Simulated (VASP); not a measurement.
Here is a VASP 6.6.1 calculation.

Contents of POSCAR:

```
MgSi
1.0
    2.9083940000      0.0000000000      0.0000000000
    0.0000000000      2.9083940000      0.0000000000
    0.0000000000      0.0000000000      4.1034270000
Mg Si
1 1
Direct
    0.0000000000      0.0000000000      0.0000000000
    0.5000000000      0.5000000000      0.5000000000
```

Contents of INCAR.step1:

```
SYSTEM = MgSi
  ALGO = Normal
  EDIFF = 1E-5
  ENCUT = 660
  GGA = PE
  GGA_COMPAT = .False.
  ISMEAR = 0
  LASPH = .True.
  LCHARG = .False.
  LREAL = .False.
  LWAVE = .True.
  NBANDS = 10
  NELM = 120
  PREC = Accurate
  SIGMA = 0.15
```

INCAR.step2

```
SYSTEM = MgSi
  ALGO = Normal
  EDIFF = 1E-6
  ENCUT = 660
  GGA_COMPAT = .False.
  ISIF = 2
  ISMEAR = 0
  ISTART = 1
  LASPH = .True.
  LCHARG = .True.
  LELF = .True.
  LMIXTAU = .True.
  LREAL = .False.
  LVHAR = .True.
  LWAVE = .False.
  METAGGA = R2SCAN
  NBANDS = 10
  NELM = 120
  PREC = Accurate
  SIGMA = 0.15
```

KPOINTS

```
k-points
0
Gamma
  5 5 4
  0 0 0
```

Potentials or basis: VASP PAW PBE potentials, release 64 (Mg, Si).

The run is started by

```sh
$ cat potpaw_PBE.64/Mg/POTCAR potpaw_PBE.64/Si/POTCAR > POTCAR
$ cp INCAR.step1 INCAR
$ mpirun -np 1 vasp_std > vasp.out
$ cp INCAR.step2 INCAR
$ mpirun -np 1 vasp_std > vasp.out
```

Q: What does it give for the pressure?

A: -1.1 GPa.

Q: What does it give for the band gap on the k mesh?

A: Zero (bands 3 and 4 overlap by 6.32 eV).

Stress tensor (GPa, compression positive):
```
-1.78  0.00  0.00
 0.00 -1.78  0.00
 0.00  0.00  0.28
```

Caveat: the k points lie up to 0.43 Å⁻¹ apart, too coarse for converged energies and pressures of a metal; the PAW data sets were made with another functional, which shifts forces and pressure a little.

Cost: the r2SCAN single point behind this (2 atoms in its input) needed 32 s of wall time on one MPI rank of Intel Xeon 8481C. The host was shared, so the time is rough.
